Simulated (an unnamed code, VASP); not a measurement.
## One calculation of Hf2SiO6, two programs

```xyz
9
Lattice="2.9924 -4.8963 0.0000 2.9924 4.8963 0.0000 0.0000 0.0000 6.4243" Properties=species:S:1:pos:R:3 pbc="T T T"
Hf    1.4962   -2.4482    5.2714
Hf    1.4962    2.4482    1.1529
Si    2.9924    0.0000    3.2122
O     2.9924    2.9298    0.0000
O     2.0477   -0.9445    4.1564
O     3.9371   -0.9445    2.2679
O     2.9924   -2.9298    0.0000
O     3.9371    0.9445    4.1564
O     2.0477    0.9445    2.2679
```

Alike in both runs: task relaxation of cell and atoms; functional PBE; k mesh 6 × 6 × 4; occupations gaussian, width 0.02 eV; no spin polarisation.

|  | VASP | unnamed code |
| --- | --- | --- |
| version | VASP 6.6.1 | unnamed code |
| potentials or method | VASP PAW PBE potentials, release 64 (Hf_pv, Si, O) | scalar-relativistic, plane waves, PAW |
| plane-wave cutoff (eV) | 600 | 420 |
| valence electrons in the cell | 60 | 92 |

The unnamed code gave:

```
gap on the k mesh at the Fermi level, each at its own relaxed structure (eV)  : 4.61
relaxed volume (Å³/atom)                                                      : 20.93
relaxed length of the cell vector where the two differ most in proportion (Å) : 5.740
```

**Question.** Which values does VASP return?

**Answer.** gap on the k mesh at the Fermi level, each at its own relaxed structure (eV): 4.63; relaxed volume (Å³/atom): 20.79; relaxed length of the cell vector where the two differ most in proportion (Å): 5.728.

VASP's potentials hold 60 valence electrons a cell and the unnamed code's 92, so a difference there can come from the potentials and not from the codes.

Neither program's run includes spin-orbit coupling.

How long it took:

- unnamed code: 227 s of wall time on 1 thread of an Arm Neoverse N1, started by `dft run input.yaml --threads 1 --pin off --max-ram 2560MiB --backend cpu --events-out ev --progress --plain --runs-dir out`.

Each run was timed once on a host shared with other jobs, which can slow it. The unnamed code's time covers its whole relaxation, of 3 steps. The unnamed code was a development build.
